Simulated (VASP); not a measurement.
**RbZnBr3: single point with PBE**

Crystal: RbZnBr3.

```
CELL_PARAMETERS angstrom
5.37287 0.00000 0.00000
0.00000 5.37287 0.00000
0.00000 0.00000 5.37287
ATOMIC_POSITIONS crystal
Rb 0.00000 0.00000 0.00000
Zn 0.50000 0.50000 0.50000
Br 0.50000 0.50000 0.00000
Br 0.50000 0.00000 0.50000
Br 0.00000 0.50000 0.50000
```

```json
{
  "Program": "VASP 6.6.1",
  "Task": "single point",
  "Functional": "PBE",
  "Potentials or basis": "VASP PAW PBE potentials, release 64 (Rb_sv, Zn, Br)",
  "Cutoff": "500 eV",
  "k mesh": "4 × 4 × 4",
  "Occupations": "gaussian, width 0.01 eV",
  "Spin": "no spin polarisation",
  "Dipole correction": "no",
  "Further INCAR settings": "ALGO = Normal; EDIFF = 1e-06; NBANDS = 29"
}
```

```json
{
  "Pressure": "-0.7 GPa",
  "Band gap on the k mesh": "0.04 eV (least direct gap 0.48 eV)"
}
```

Levels at points of the mesh, in eV from the valence-band top:
```csv
k point,band 18,band 19,band 20,band 21,band 22,band 23,band 24,band 25
"(0.00, 0.00, 0.00)",-0.74,-0.44,-0.44,-0.44,0.04,4.62,6.07,6.07
"(0.50, 0.00, 0.00)",-1.00,-0.98,-0.62,-0.62,3.03,6.38,6.79,7.03
"(0.50, 0.50, 0.00)",-1.08,-1.08,-0.34,-0.02,4.67,5.99,5.99,7.46
"(0.50, 0.50, 0.50)",-0.33,0.00,0.00,0.00,5.08,5.08,5.08,5.82
```

Wall time 43 s on 1 thread of Intel Xeon 8481C, with other jobs on the host, peak memory 0.25 GiB.

Caveat: semilocal functionals underestimate gaps, and a narrow one can read as zero. A k mesh can miss the band edges.
